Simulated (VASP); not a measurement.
# C (I4_1/amd) in VASP: a series of runs

C is run at these levels: PBEsol; tasks: single point.

Everything below comes from runs of VASP 6.6.1. Logs are shortened: lines on timing, memory, paths and dates and some standing lists are left out, and cuts for length are marked.

### Step 1. The cell of the first run

It takes space group I4_1/amd (No. 141, tetragonal). Conventional cell: a = 2.488 Å, b = 2.488 Å, c = 3.487 Å, α = 90.00°, β = 90.00°, γ = 90.00°. C (site symmetry -4m2) has 4 C at 1.52 Å within 2.0 Å.

### Step 2. Single point, PBEsol (strained cell)

INCAR

```
SYSTEM = C
PREC = Accurate
ENCUT = 600
EDIFF = 1E-6
ISMEAR = 0
SIGMA = 0.02
LREAL = .False.
LASPH = .True.
NELM = 120
ALGO = Normal
ISIF = 2
LWAVE = .False.
LCHARG = .True.
GGA = PS
LELF = .True.
LVHAR = .True.
NBANDS = 11
GGA_COMPAT = .False.
```

KPOINTS

```
Automatic mesh
0
Gamma
  10 10 10
  0 0 0
```

POSCAR

```
C
1.0
    0.0000000000      1.7590642429      1.7435156259
    1.7590642429      0.0000000000      1.7435156259
    1.7590642429      1.7590642429      0.0000000000
C
2
Direct
    0.0000000000      0.0000000000      0.0000000000
    0.2500000000      0.2500000000      0.2500000000
```

Potentials or basis: VASP PAW PBE potentials, release 64 (C).

Started as:

```sh
$ cat potpaw_PBE.64/C/POTCAR > POTCAR
$ mpirun -np 1 vasp_std > vasp.out
```

OUTCAR:

```text
SYSTEM = C
   PREC = Accurate
   ENCUT = 600
   EDIFF = 1E-6
   ISMEAR = 0
   LREAL = .False.
   LASPH = .True.
   NELM = 120
   ISIF = 2
   GGA = PS

 ion  position               nearest neighbor table
   1  0.000  0.000  0.000-   2 1.52   2 1.52   2 1.52   2 1.52
   2  0.250  0.250  0.250-   1 1.52   1 1.52   1 1.52   1 1.52

  LATTYP: Found a body centered tetragonal cell.
 ALAT       =     2.4876925094
 C/A-ratio  =     1.4017131292

  Lattice vectors:

 A1 = (   0.0000000000,  -1.7590642429,  -1.7435156259)
 A2 = (   0.0000000000,   1.7590642429,  -1.7435156259)
 A3 = (   1.7590642429,   0.0000000000,   1.7435156259)

Analysis of symmetry for initial positions (statically):
=====================================================================
 Subroutine PRICEL returns:
 Original cell was already a primitive cell.

 Routine SETGRP: Setting up the symmetry group for a
 body centered tetragonal supercell.

 Subroutine GETGRP returns: Found 16 space group operations
 (whereof  8 operations were pure point group operations)
 out of a pool of 16 trial point group operations.

The static configuration has the point symmetry D_2d.
 The point group associated with its full space group is D_4h.

Analysis of symmetry for dynamics (positions and initial velocities):
=====================================================================
 Subroutine PRICEL returns:
 Original cell was already a primitive cell.

 Routine SETGRP: Setting up the symmetry group for a
 body centered tetragonal supercell.

 Subroutine GETGRP returns: Found 16 space group operations
 (whereof  8 operations were pure point group operations)
 out of a pool of 16 trial point group operations.

The dynamic configuration has the point symmetry D_2d.
 The point group associated with its full space group is D_4h.

 Subroutine INISYM returns: Found 16 space group operations
 (whereof  8 operations are pure point group operations),
 and found     1 'primitive' translations

----------------------------------------------------------------------------------------

                                     Primitive cell

  volume of cell :      10.7899

  direct lattice vectors                    reciprocal lattice vectors
     0.000000000  1.759064243  1.743515626    -0.284242035  0.284242035  0.286776896
     1.759064243  0.000000000  1.743515626     0.284242035 -0.284242035  0.286776896
[... 91 lines left out ...]
   ISIF   =      2    stress and relaxation
   ISYM   =      2    0-nonsym 1-usesym 2-fastsym
   POTIM  = 0.5000    time-step for ionic-motion
   TEBEG  =    0.0;   TEEND  =   0.0 temperature during run
   PSTRESS=    0.0 pullay stress
   NELECT =       8.0000    total number of electrons
   NUPDOWN=      -1.0000    fix difference up-down
   EMIN   =  10.00;   EMAX   =-10.00  energy-range for DOS
   EFERMI =   0.00;   METHOD = LEGACY
   ISMEAR =     0;   SIGMA  =   0.02  broadening in eV -4-tet -1-fermi 0-gaus
   EFERMI_NEDOS =   21; number of points for ismear=-14 and -15
   IALGO  =     38    algorithm
   IMIX   =      4    mixing-type and parameters
     AMIX     =   0.40;   BMIX     =  1.00
     AMIX_MAG =   1.60;   BMIX_MAG =  1.00
  volume/ion in A,a.u.               =       5.39        36.41
  Fermi-wavevector in a.u.,A,eV,Ry     =   1.481716  2.800038 29.871365  2.195483
  Thomas-Fermi vector in A             =   2.595592
   LORBIT       =      0    0 simple, 1 ext, 2 COOP (PROOUT), +10 PAW based schemes
   GGA     = PS    functional components
   LHFCALC =     F    Hartree Fock is set to
   AEXX    =    0.0000 exact exchange contribution
   IVDW    =     0    specifies the selected vdW correction
   LEPSILON=     F    determine dielectric tensor
   LRPA    =     F    only Hartree local field effects (RPA)
 non-spin polarized calculation
 Gauss-broadening in eV      SIGMA  =   0.02
  energy-cutoff  :      600.00
  volume of cell :       10.79
 maximum number of plane-waves:       372
   NGX =  9   NGY =  9   NGZ =  9

 number of electron       7.9999999 magnetization

 Free energy of the ion-electron system (eV)
  ---------------------------------------------------
  ext. energy  EPLUGINS =         0.00000000
  ---------------------------------------------------
  free energy    TOTEN  =       -19.22443668 eV

  energy without entropy =      -19.22443668  energy(sigma->0) =      -19.22443668

 E-fermi :  10.7000     XC(G=0): -13.6813

 val. band max:       10.5369667797   @ k =   0.0000   0.0000   0.0000
 cond. band min:      14.4435308237   @ k =   0.4000   0.4000   0.0000
 fundamental gap:      3.9065640440
 Fermi energy:        10.7000158257

 k-point     1 :       0.0000    0.0000    0.0000
  band No.  band energies     occupation
      1     -11.7605      2.00000
      2      10.3996      2.00000
      3      10.3996      2.00000
      4      10.5370      2.00000
      5      16.0495      0.00000
      6      16.1605      0.00000
      7      16.1605      0.00000
      8      24.9705      0.00000
      9      30.0635      0.00000
     10      37.2354      0.00000
     11      37.7054      0.00000
[... 309 lines left out ...]
 k-point    24 :       0.4000    0.3000    0.0000
  band No.  band energies     occupation
      1      -6.9381      2.00000
      2       2.2643      2.00000
      3       4.1235      2.00000
      4       4.7023      2.00000
      5      15.1126      0.00000
      6      18.3756      0.00000
      7      25.0889      0.00000
      8      25.2142      0.00000
      9      33.1972      0.00000
     10      34.0202      0.00000
     11      41.7627      0.00000

 [... further k-points ...]

------------------------ aborting loop because EDIFF is reached ----------------------------------------

  FORCE on cell =-STRESS in cart. coord.  units (eV):
  Direction    XX          YY          ZZ          XY          YZ          ZX
  --------------------------------------------------------------------------------------
  -------------------------------------------------------------------------------------
  Total        1.1222558      1.1222558      1.6961614      0.0000000      0.0000000      0.0000000
  in kB      166.6415154    166.6415154    251.8595995      0.0000000      0.0000000      0.0000000
  external PRESSURE =     195.0475434 kB  Pullay stress =       0.0000000 kB

 VOLUME and BASIS-vectors are now :
 -----------------------------------------------------------------------------
  energy-cutoff  :      600.00
  volume of cell :       10.79
      direct lattice vectors                 reciprocal lattice vectors
     0.000000000  1.759064243  1.743515626    -0.284242035  0.284242035  0.286776896
     1.759064243  0.000000000  1.743515626     0.284242035 -0.284242035  0.286776896
     1.759064243  1.759064243  0.000000000     0.284242035  0.284242035 -0.286776896

 POSITION                                       TOTAL-FORCE (eV/Angst)
 -----------------------------------------------------------------------------------
      0.00000      0.00000      0.00000         0.000000      0.000000      0.000000
      0.87953      0.87953      0.87176        -0.000000     -0.000000      0.000000
 -----------------------------------------------------------------------------------
    total drift:                                0.000000      0.000000      0.000000

  FREE ENERGIE OF THE ION-ELECTRON SYSTEM (eV)
  ---------------------------------------------------
  free  energy   TOTEN  =       -19.2244366775 eV

  energy  without entropy=      -19.2244366775  energy(sigma->0) =      -19.22443668
```

OSZICAR:

```text
N       E                     dE             d eps       ncg     rms          rms(c)
DAV:   1     0.208513592639E+01    0.20851E+01   -0.53172E+03  2268   0.811E+02
DAV:   2    -0.195693947926E+02   -0.21655E+02   -0.21002E+02  2841   0.138E+02
DAV:   3    -0.199884499361E+02   -0.41906E+00   -0.41830E+00  2676   0.149E+01
DAV:   4    -0.199890398802E+02   -0.58994E-03   -0.58993E-03  2411   0.682E-01
DAV:   5    -0.199890405087E+02   -0.62851E-06   -0.62852E-06  2586   0.214E-02    0.594E+00
DAV:   6    -0.194207483501E+02    0.56829E+00   -0.29384E-01  2304   0.379E+00    0.350E+00
DAV:   7    -0.192237716667E+02    0.19698E+00   -0.34920E-01  2427   0.418E+00    0.757E-01
DAV:   8    -0.192244121480E+02   -0.64048E-03   -0.82378E-03  2394   0.728E-01    0.298E-02
DAV:   9    -0.192244287807E+02   -0.16633E-04   -0.14004E-05  2653   0.347E-02    0.219E-02
DAV:  10    -0.192244368144E+02   -0.80337E-05   -0.32046E-06  2457   0.160E-02    0.440E-03
DAV:  11    -0.192244366775E+02    0.13692E-06   -0.87243E-08  1357   0.262E-03
   1 F= -.19224437E+02 E0= -.19224437E+02  d E =-.154229E-33
```

stdout:

```text
POSCAR found type information on POSCAR C
 POSCAR found :  1 types and       2 ions
 scaLAPACK will be used
 -----------------------------------------------------------------------------
|                                                                             |
|                                                                             |
|     You enforced a specific xc type in the INCAR file but a different       |
|     I HOPE YOU KNOW WHAT YOU ARE DOING!                                     |
|                                                                             |
 -----------------------------------------------------------------------------

 LDA part: xc-table for (Slater+PW92), standard interpolation
 POSCAR, INCAR and KPOINTS ok, starting setup
 FFT: planning ... GRIDC
 FFT: planning ... GRID_SOFT
 FFT: planning ... GRID
 WAVECAR not read
 entering main loop
```

Run time: 20 s. Hardware: 1 thread of Intel Xeon 8259CL, shared host; peak memory 0.12 GiB.

What came out:

```
Free energy            : -19.2244 eV
Pressure               : 19.5 GPa
Band gap on the k mesh : 3.91 eV (least direct gap 5.51 eV)
```

Caveat: the cell differs from its parent crystal (strained cell); the stress differs along the axes, from 17 to 25 GPa; the PAW data sets were made with another functional, which shifts forces and pressure a little. A k mesh can miss the band edges.

### Step 3. Single point, PBEsol (strained cell)

INCAR

```
PREC = Accurate ; ENCUT = 600
EDIFF = 1E-6 ; ISMEAR = 0
SIGMA = 0.02 ; LREAL = False
LASPH = True ; NELM = 120
ALGO = Normal ; ISIF = 2
LWAVE = False ; LCHARG = False
GGA = PS ; NBANDS = 11
GGA_COMPAT = False
```

KPOINTS

```
Automatic mesh
0
Gamma
  10 10 10
```

POSCAR

```
C
1.0
    0.0000000000      1.7590642429      1.7817224315
    1.7590642429      0.0000000000      1.7817224315
    1.7590642429      1.7590642429      0.0000000000
C
2
Direct
    0.0000000000      0.0000000000      0.0000000000
    0.2500000000      0.2500000000      0.2500000000
```

Potentials or basis: VASP PAW PBE potentials, release 64 (C).

Started as:

```sh
$ cat potpaw_PBE.64/C/POTCAR > POTCAR
$ mpirun -np 1 vasp_std > vasp.out
```

OUTCAR:

```text
PREC = Accurate
   ENCUT = 600
   EDIFF = 1E-6
   ISMEAR = 0
   LREAL = False
   LASPH = True
   NELM = 120
   ISIF = 2
   GGA = PS

 ion  position               nearest neighbor table
   1  0.000  0.000  0.000-   2 1.53   2 1.53   2 1.53   2 1.53
   2  0.250  0.250  0.250-   1 1.53   1 1.53   1 1.53   1 1.53

  LATTYP: Found a body centered tetragonal cell.
 ALAT       =     2.4876925094
 C/A-ratio  =     1.4324297917

  Lattice vectors:

 A1 = (  -1.7590642429,   0.0000000000,   1.7817224315)
 A2 = (   1.7590642429,   0.0000000000,   1.7817224315)
[... 515 lines left out ...]
      7      24.4848      0.00000
      8      24.5521      0.00000
      9      32.1675      0.00000
     10      33.1007      0.00000
     11      41.3167      0.00000

 [... further k-points ...]
[... 5 lines left out ...]
  --------------------------------------------------------------------------------------
  -------------------------------------------------------------------------------------
  Total        0.8754897      0.8754897      0.0296233      0.0000000      0.0000000      0.0000000
  in kB      127.2120310    127.2120310      4.3043825      0.0000000      0.0000000      0.0000000
  external PRESSURE =      86.2428148 kB  Pullay stress =       0.0000000 kB

 VOLUME and BASIS-vectors are now :
 -----------------------------------------------------------------------------
  energy-cutoff  :      600.00
  volume of cell :       11.03
      direct lattice vectors                 reciprocal lattice vectors
     0.000000000  1.759064243  1.781722431    -0.284242035  0.284242035  0.280627325
     1.759064243  0.000000000  1.781722431     0.284242035 -0.284242035  0.280627325
     1.759064243  1.759064243  0.000000000     0.284242035  0.284242035 -0.280627325

 POSITION                                       TOTAL-FORCE (eV/Angst)
 -----------------------------------------------------------------------------------
      0.00000      0.00000      0.00000        -0.000000     -0.000000      0.000000
      0.87953      0.87953      0.89086         0.000000      0.000000      0.000000
 -----------------------------------------------------------------------------------
    total drift:                                0.000000      0.000000      0.000000

  FREE ENERGIE OF THE ION-ELECTRON SYSTEM (eV)
  ---------------------------------------------------
  free  energy   TOTEN  =       -19.2442595808 eV

  energy  without entropy=      -19.2442595808  energy(sigma->0) =      -19.24425958
```

OSZICAR:

```text
N       E                     dE             d eps       ncg     rms          rms(c)
DAV:   1     0.420014871225E+00    0.42001E+00   -0.51525E+03  2268   0.802E+02
DAV:   2    -0.195870036938E+02   -0.20007E+02   -0.19343E+02  2970   0.132E+02
DAV:   3    -0.199624944568E+02   -0.37549E+00   -0.37466E+00  2640   0.140E+01
DAV:   4    -0.199630569996E+02   -0.56254E-03   -0.56253E-03  2385   0.676E-01
DAV:   5    -0.199630576533E+02   -0.65365E-06   -0.65365E-06  2608   0.216E-02    0.577E+00
DAV:   6    -0.194291669475E+02    0.53389E+00   -0.27491E-01  2301   0.365E+00    0.340E+00
DAV:   7    -0.192436327655E+02    0.18553E+00   -0.32840E-01  2415   0.403E+00    0.723E-01
DAV:   8    -0.192442345061E+02   -0.60174E-03   -0.79036E-03  2358   0.708E-01    0.296E-02
DAV:   9    -0.192442515595E+02   -0.17053E-04   -0.14587E-05  2683   0.352E-02    0.216E-02
DAV:  10    -0.192442597246E+02   -0.81651E-05   -0.33635E-06  2411   0.162E-02    0.438E-03
DAV:  11    -0.192442595808E+02    0.14375E-06   -0.88338E-08  1334   0.263E-03
   1 F= -.19244260E+02 E0= -.19244260E+02  d E =-.316057E-80
```

Run time: 17 s. Hardware: 1 thread of Intel Xeon 8259CL, shared host; peak memory 0.12 GiB.

What came out:

```
Free energy            : -19.2443 eV
Pressure               : 8.6 GPa
Band gap on the k mesh : 3.93 eV (least direct gap 5.50 eV)
```

Stress tensor (GPa, compression positive):
```
12.72  0.00  0.00
 0.00 12.72  0.00
 0.00  0.00  0.43
```

Caveat: the cell differs from its parent crystal (strained cell); the stress differs along the axes, from 0 to 13 GPa; the PAW data sets were made with another functional, which shifts forces and pressure a little.
